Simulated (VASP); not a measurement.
# CdSe (Cc) in VASP: a series of runs

CdSe is run at these levels: PBE; tasks: single point.

Everything below comes from runs of VASP 6.6.1. Logs are shortened: lines on timing, memory, paths and dates and some standing lists are left out, and cuts for length are marked.

## 1. The cell of the first run

The typed cell holds 4 atoms: a = 4.340 Å, b = 4.340 Å, c = 7.078 Å, α = 90.00°, β = 90.00°, γ = 120.00°.

## 2. Single point, PBE

Contents of INCAR:

```
SYSTEM = CdSe
ALGO = Normal
EDIFF = 1E-6
ENCUT = 500
GGA = PE
GGA_COMPAT = .False.
ISIF = 2
ISMEAR = -1
LASPH = .True.
LCHARG = .True.
LELF = .True.
LREAL = .False.
LVHAR = .True.
LWAVE = .False.
NBANDS = 26
NELM = 120
PREC = Accurate
SIGMA = 0.01
```

Contents of KPOINTS:

```
k-points
0
Gamma
  6 6 4
  0 0 0
```

Contents of POSCAR:

```
CdSe
1.0
    4.3402366643      0.0000000000      0.0000000000
   -2.1701183321      3.7587552097      0.0000000000
    0.0000000000      0.0000000000      7.0778382079
Cd Se
2 2
Direct
    0.6739208957      0.3257838223      0.4986796005
    0.3257838227      0.6739208957      0.9986796006
    0.6619618997      0.3383333821      0.8771803999
    0.3383333825      0.6619618997      0.3771803998
```

Potentials or basis: VASP PAW PBE potentials, release 64 (Cd, Se).

Launch:

```
$ cat potpaw_PBE.64/Cd/POTCAR potpaw_PBE.64/Se/POTCAR > POTCAR
$ mpirun -np 1 vasp_std > vasp.out
```

OUTCAR:

```text
SYSTEM = CdSe
   EDIFF = 1E-6
   ENCUT = 500
   GGA = PE
   ISIF = 2
   ISMEAR = -1
   LASPH = .True.
   LREAL = .False.
   NELM = 120
   PREC = Accurate

 ion  position               nearest neighbor table
   1  0.674  0.326  0.499-   4 2.64   4 2.64   4 2.67   3 2.68
   2  0.326  0.674  0.999-   3 2.64   3 2.64   3 2.67   4 2.68
   3  0.662  0.338  0.877-   2 2.64   2 2.64   2 2.67   1 2.68
   4  0.338  0.662  0.377-   1 2.64   1 2.64   1 2.67   2 2.68

  LATTYP: Found a hexagonal cell.
 ALAT       =     4.3402366643
 C/A-ratio  =     1.6307493704

  Lattice vectors:

 A1 = (   4.3402366643,   0.0000000000,   0.0000000000)
 A2 = (  -2.1701183321,   3.7587552097,   0.0000000000)
 A3 = (   0.0000000000,   0.0000000000,   7.0778382079)

Analysis of symmetry for initial positions (statically):
=====================================================================
 Subroutine PRICEL returns:
 Original cell was already a primitive cell.

 Routine SETGRP: Setting up the symmetry group for a
 hexagonal supercell.

 Subroutine GETGRP returns: Found  2 space group operations
 (whereof  1 operations were pure point group operations)
 out of a pool of 24 trial point group operations.

The static configuration has the point symmetry C_1 .
 The point group associated with its full space group is C_1h.

Analysis of symmetry for dynamics (positions and initial velocities):
=====================================================================
 Subroutine PRICEL returns:
 Original cell was already a primitive cell.

 Routine SETGRP: Setting up the symmetry group for a
 hexagonal supercell.

 Subroutine GETGRP returns: Found  2 space group operations
 (whereof  1 operations were pure point group operations)
 out of a pool of 24 trial point group operations.

The dynamic configuration has the point symmetry C_1 .
 The point group associated with its full space group is C_1h.

 Subroutine INISYM returns: Found  2 space group operations
 (whereof  1 operations are pure point group operations),
 and found     1 'primitive' translations

----------------------------------------------------------------------------------------

                                     Primitive cell

  volume of cell :     115.4671

  direct lattice vectors                    reciprocal lattice vectors
     4.340236664  0.000000000  0.000000000     0.230402182  0.133022762  0.000000000
    -2.170118332  3.758755210  0.000000000     0.000000000  0.266045524  0.000000000
     0.000000000  0.000000000  7.077838208     0.000000000  0.000000000  0.141286078

  length of vectors
     4.340236664  4.340236664  7.077838208     0.266045524  0.266045524  0.141286078

  position of ions in fractional coordinates (direct lattice)
     0.673920896  0.325783822  0.498679600
     0.325783823  0.673920896  0.998679601
     0.661961900  0.338333382  0.877180400
     0.338333382  0.661961900  0.377180400

  ion indices of the primitive-cell ions
   primitive index   ion index
                 1           1
                 2           2
                 3           3
                 4           4

----------------------------------------------------------------------------------------

 KPOINTS: k-points

Automatic generation of k-mesh.
 Grid dimensions read from file:
 generate k-points for:    6    6    4

 Generating k-lattice:

  Cartesian coordinates                     Fractional coordinates (reciprocal lattice)
     0.038400364  0.022170460  0.000000000     0.166666667  0.000000000  0.000000000
     0.000000000  0.044340921  0.000000000     0.000000000  0.166666667  0.000000000
     0.000000000  0.000000000  0.035321519     0.000000000  0.000000000  0.250000000

  Length of vectors
     0.044340921  0.044340921  0.035321519

  Shift w.r.t. Gamma in fractional coordinates (k-lattice)
     0.000000000  0.000000000  0.000000000

 Subroutine IBZKPT returns following result:
 ===========================================

 Found     47 irreducible k-points:

 Following reciprocal coordinates:
            Coordinates               Weight
  0.000000  0.000000  0.000000      1.000000
  0.166667  0.000000  0.000000      4.000000
 -0.166667  0.166667  0.000000      2.000000
  0.333333  0.000000  0.000000      4.000000
 -0.333333  0.333333  0.000000      2.000000
  0.500000  0.000000  0.000000      2.000000
[... 16 lines left out ...]
  0.166667  0.166667  0.250000      2.000000
 -0.166667  0.333333  0.250000      4.000000
 [... further k-points ...]
   k-points           NKPTS =     47   k-points in BZ     NKDIM =     47   number of bands    NBANDS=     26
   number of dos      NEDOS =    301   number of ions     NIONS =      4
   total plane-waves  NPLWV =  55296
   dimension x,y,z NGX =    32 NGY =   32 NGZ =   54
   dimension x,y,z NGXF=    64 NGYF=   64 NGZF=  108
   ions per type =               2   2
   NGX,Y,Z   is equivalent  to a cutoff of  12.26, 12.26, 12.68 a.u.
   NGXF,Y,Z  is equivalent  to a cutoff of  24.51, 24.51, 25.37 a.u.
 SYSTEM =  CdSe
   PREC   = accura    normal or accurate (medium, high low for compatibility)
   ISTART =      0    job   : 0-new  1-cont  2-samecut
   ICHARG =      2    charge: 1-file 2-atom 10-const
   ISPIN  =      1    spin polarized calculation?
   LNONCOLLINEAR =      F non collinear calculations
   LSORBIT =      F    spin-orbit coupling
   LASPH  =      T    aspherical Exc in radial PAW
   ENCUT  =  500.0 eV  36.75 Ry    6.06 a.u.   7.91  7.91 12.90*2*pi/ulx,y,z
   NELM   =    120;   NELMIN=  2; NELMDL= -5     # of ELM steps
   EDIFF  = 0.1E-05   stopping-criterion for ELM
   LREAL  =      F    real-space projection
   EDIFFG = 0.1E-04   stopping-criterion for IOM
   NSW    =      0    number of steps for IOM
   IBRION =     -1    ionic relax: 0-MD 1-quasi-New 2-CG
   NFREE  =      0    steps in history (QN), initial steepest desc. (CG)
   ISIF   =      2    stress and relaxation
   ISYM   =      2    0-nonsym 1-usesym 2-fastsym
   POTIM  = 0.5000    time-step for ionic-motion
   TEBEG  =    0.0;   TEEND  =   0.0 temperature during run
   PSTRESS=    0.0 pullay stress
   NELECT =      36.0000    total number of electrons
   NUPDOWN=      -1.0000    fix difference up-down
   EMIN   =  10.00;   EMAX   =-10.00  energy-range for DOS
   EFERMI =   0.00;   METHOD = LEGACY
   ISMEAR =    -1;   SIGMA  =   0.01  broadening in eV -4-tet -1-fermi 0-gaus
   EFERMI_NEDOS =   21; number of points for ismear=-14 and -15
   IALGO  =     38    algorithm
   IMIX   =      4    mixing-type and parameters
     AMIX     =   0.40;   BMIX     =  1.00
     AMIX_MAG =   1.60;   BMIX_MAG =  1.00
  volume/ion in A,a.u.               =      28.87       194.80
  Fermi-wavevector in a.u.,A,eV,Ry     =   1.110085  2.097757 16.766311  1.232289
  Thomas-Fermi vector in A             =   2.246633
   LORBIT       =      0    0 simple, 1 ext, 2 COOP (PROOUT), +10 PAW based schemes
   GGA     = PE    functional components
   LHFCALC =     F    Hartree Fock is set to
   AEXX    =    0.0000 exact exchange contribution
   IVDW    =     0    specifies the selected vdW correction
   LEPSILON=     F    determine dielectric tensor
   LRPA    =     F    only Hartree local field effects (RPA)
 non-spin polarized calculation
  energy-cutoff  :      500.00
  volume of cell :      115.47
 maximum number of plane-waves:      2958
   NGX = 15   NGY = 15   NGZ = 25

 number of electron      36.0000011 magnetization

 Free energy of the ion-electron system (eV)
  ---------------------------------------------------
  ext. energy  EPLUGINS =         0.00000000
  ---------------------------------------------------
  free energy    TOTEN  =       -10.96474491 eV

  energy without entropy =      -10.96474491  energy(sigma->0) =      -10.96474491

 E-fermi :   0.9976     XC(G=0):  -8.7616

 val. band max:        0.7528108105   @ k =   0.0000   0.0000   0.0000
 cond. band min:       1.3572870983   @ k =   0.0000   0.0000   0.0000
 fundamental gap:      0.6044762878
 Fermi energy:         0.9976426131

 k-point     1 :       0.0000    0.0000    0.0000
  band No.  band energies     occupation
      1     -11.7130      2.00000
      2     -11.3602      2.00000
      3      -7.1134      2.00000
      4      -7.0899      2.00000
      5      -7.0899      2.00000
      6      -7.0433      2.00000
[... 18 lines left out ...]
     25       7.7458      0.00000
     26       8.3581      0.00000

 k-point     2 :       0.1667    0.0000    0.0000
  band No.  band energies     occupation
      1     -11.6347      2.00000
      2     -11.3244      2.00000
      3      -7.0738      2.00000
      4      -7.0677      2.00000
      5      -7.0376      2.00000
      6      -7.0030      2.00000
[... 18 lines left out ...]
     25       7.9316      0.00000
     26       8.3381      0.00000

 k-point     3 :      -0.1667    0.1667    0.0000
  band No.  band energies     occupation
      1     -11.6351      2.00000
      2     -11.3255      2.00000
      3      -7.0859      2.00000
      4      -7.0689      2.00000
      5      -7.0252      2.00000
      6      -7.0059      2.00000
[... 18 lines left out ...]
     25       7.9859      0.00000
     26       8.3294      0.00000

 k-point     4 :       0.3333    0.0000    0.0000
  band No.  band energies     occupation
      1     -11.4646      2.00000
      2     -11.2634      2.00000
      3      -7.0288      2.00000
      4      -7.0216      2.00000
      5      -6.9295      2.00000
      6      -6.9211      2.00000
[... 18 lines left out ...]
     25       8.6216      0.00000
     26       8.8424      0.00000
[... 496 lines left out ...]
      1     -11.3431      2.00000
      2     -11.2677      2.00000
      3      -7.0221      2.00000
      4      -7.0059      2.00000
      5      -6.9196      2.00000
      6      -6.9138      2.00000
[... 18 lines left out ...]
     25       8.7836      0.00000
     26      10.0004      0.00000

 k-point    23 :       0.1667    0.1667    0.2500
  band No.  band energies     occupation
      1     -11.4734      2.00000
      2     -11.3079      2.00000
      3      -7.0232      2.00000
      4      -7.0206      2.00000
      5      -6.9638      2.00000
      6      -6.9547      2.00000
[... 18 lines left out ...]
     25       8.2422      0.00000
     26       8.7785      0.00000

 k-point    24 :      -0.1667    0.3333    0.2500
  band No.  band energies     occupation
      1     -11.4741      2.00000
      2     -11.3100      2.00000
      3      -7.0358      2.00000
      4      -7.0219      2.00000
      5      -6.9680      2.00000
      6      -6.9650      2.00000
[... 18 lines left out ...]
     25       8.1448      0.00000
     26       8.8446      0.00000

 [... further k-points ...]

------------------------ aborting loop because EDIFF is reached ----------------------------------------

  FORCE on cell =-STRESS in cart. coord.  units (eV):
  Direction    XX          YY          ZZ          XY          YZ          ZX
  --------------------------------------------------------------------------------------
  -------------------------------------------------------------------------------------
  Total        1.3270035      1.4398161      0.9911976      0.0976986      0.0088624      0.0051167
  in kB       18.4130002     19.9783456     13.7534850      1.3556289      0.1229708      0.0709973
  external PRESSURE =      17.3816103 kB  Pullay stress =       0.0000000 kB

 VOLUME and BASIS-vectors are now :
 -----------------------------------------------------------------------------
  energy-cutoff  :      500.00
  volume of cell :      115.47
      direct lattice vectors                 reciprocal lattice vectors
     4.340236664  0.000000000  0.000000000     0.230402182  0.133022762  0.000000000
    -2.170118332  3.758755210  0.000000000     0.000000000  0.266045524  0.000000000
     0.000000000  0.000000000  7.077838208     0.000000000  0.000000000  0.141286078

 POSITION                                       TOTAL-FORCE (eV/Angst)
 -----------------------------------------------------------------------------------
      2.21799      1.22454      3.52957        -0.068538      0.047292      0.090365
     -0.04851      2.53310      7.06849         0.075225     -0.035710      0.090365
      2.13885      1.27171      6.20854        -0.050510      0.021441     -0.090365
      0.03191      2.48815      2.66962         0.043823     -0.033023     -0.090365
 -----------------------------------------------------------------------------------
    total drift:                                0.000024      0.000044      0.000900

  FREE ENERGIE OF THE ION-ELECTRON SYSTEM (eV)
  ---------------------------------------------------
  free  energy   TOTEN  =       -10.9647449098 eV

  energy  without entropy=      -10.9647449098  energy(sigma->0) =      -10.96474491
```

It took 3 min on 1 thread of Intel Xeon 8259CL, shared host; peak memory 0.29 GiB.

What came out:

| Quantity | Value |
| --- | --- |
| Free energy | -10.9647 eV |
| Pressure | 1.7 GPa |
| Largest force | 0.123 eV/Å |
| Band gap on the k mesh | 0.60 eV |

Forces on the atoms (eV/Å):
```
Cd  -0.069  0.047  0.090
Cd   0.075 -0.036  0.090
Se  -0.051  0.021 -0.090
Se   0.044 -0.033 -0.090
```

Caveat: semilocal functionals underestimate gaps, and a narrow one can read as zero.

## 3. Single point, PBE

Contents of INCAR:

```
SYSTEM = CdSe
PREC     = Accurate       ! precision mode
ENCUT    = 500            ! plane-wave cutoff, eV
EDIFF    = 1E-6           ! SCF threshold, eV
ISMEAR   = 0              ! smearing method
SIGMA    = 0.01           ! smearing width, eV
LREAL    = .False.        ! projectors in reciprocal space
LASPH    = .True.         ! aspherical terms in the spheres
NELM     = 120            ! most SCF steps
ALGO     = Normal         ! electronic algorithm
ISIF     = 2              ! what is computed and relaxed
LWAVE    = .False.        ! write WAVECAR
LCHARG   = .False.        ! write CHGCAR
GGA      = PE             ! functional
NBANDS   = 26             ! bands
GGA_COMPAT= .False.
```

Contents of KPOINTS:

```
Automatic mesh
0
Gamma
  7 7 4
  0 0 0
```

POSCAR is that of step 2.

Potentials or basis: VASP PAW PBE potentials, release 64 (Cd, Se).

Launch:

```
$ cat potpaw_PBE.64/Cd/POTCAR potpaw_PBE.64/Se/POTCAR > POTCAR
$ mpirun -np 1 vasp_std > vasp.out
```

Run time: 3.4 min. Hardware: 1 thread of Intel Xeon 8259CL, shared host; peak memory 0.32 GiB.

It converged, with:

```yaml
Free_energy: -10.9675 eV
Pressure: 1.7 GPa
Largest_force: 0.122 eV/Å
Band_gap_on_the_k_mesh: 0.61 eV
```

Forces on the atoms (eV/Å):
```
Cd  -0.069  0.047  0.089
Cd   0.075 -0.036  0.089
Se  -0.050  0.021 -0.089
Se   0.044 -0.033 -0.089
```

Stress tensor (GPa, compression positive):
```
1.83 0.14 0.01
0.14 1.99 0.01
0.01 0.01 1.38
```

Levels at points of the mesh, in eV from the valence-band top:
```csv
k point,band 15,band 16,band 17,band 18,band 19,band 20,band 21,band 22
"(0.00, 0.00, 0.00)",-0.71,-0.04,-0.03,0.00,0.61,2.13,5.77,5.93
"(0.00, 0.00, 0.50)",-0.41,-0.41,-0.37,-0.37,2.30,2.30,5.79,5.79
```

Caveat: semilocal functionals underestimate gaps, and a narrow one can read as zero.
